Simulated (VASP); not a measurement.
Wanted: the native input for a VASP 6.6.1 run.

| Quantity | Value |
| --- | --- |
| Task | single point |
| Functional | PBE |
| Potentials or basis | VASP PAW PBE potentials, release 64 (W_sv, S) |
| Cutoff | 520 eV |
| k mesh | 6 × 6 × 1 |
| Occupations | gaussian, width 0.1 eV |
| Spin | collinear spin, zero start |
| Starting moments | [0.0, 0.0, 0.0] μB |
| Dipole correction | yes |
| Further INCAR settings | ALGO = Normal; EDIFF = 1e-06; NBANDS = 24 |

The structure of WS2 lies in POSCAR:

```
WS2
1.0
    3.9254539400      0.0000000000      0.0000000000
   -1.9627269700      3.3995426000      0.0000000000
    0.0000000000      0.0000000000     17.0000000000
W S
1 2
Direct
    0.0000000000      0.0000000000      0.5000000000
    0.3333333300      0.6666666700      0.5820941900
    0.6666666700      0.3333333300      0.4179058100
```

These files were run (other wordings do the same):

INCAR

```
SYSTEM = WS2
PREC = Accurate
ENCUT = 520
EDIFF = 1E-6
ISMEAR = 0
SIGMA = 0.1
LREAL = .FALSE.
LASPH = .TRUE.
NELM = 150
ALGO = Normal
ISIF = 2
LWAVE = .FALSE.
LCHARG = .FALSE.
ISPIN = 2
MAGMOM = 0 0 0
LORBIT = 11
LMAXMIX = 4
LDIPOL = .TRUE.
IDIPOL = 3
DIPOL = 0.5 0.5 0.500
GGA = PE
NBANDS = 24
```

KPOINTS

```
regular mesh
0
G
  6 6 1
  0 0 0
```

Potentials or basis: VASP PAW PBE potentials, release 64 (W_sv, S).

Run with:

```bash
$ cat potpaw_PBE.64/W_sv/POTCAR potpaw_PBE.64/S/POTCAR > POTCAR
$ mpirun -np 1 vasp_std > vasp.out
```

It gave:

```yaml
Largest_force: 1.601 eV/Å
Band_gap_on_the_k_mesh: zero (filled and empty bands overlap)
Net_moment: 0.00 μB per cell
Valence_electrons_inside_the_program's_atomic_spheres: W 11.46; S 3.61
```

Caveat: spin-orbit coupling is left out, which moves the levels of the heavy elements.

Run time: 3.2 min on 1 thread of Intel(R) Xeon(R) Platinum 8259CL CPU @ 2.50GHz (Skylake/Cascade Lake), with other jobs on the host, peak memory 0.42 GiB.
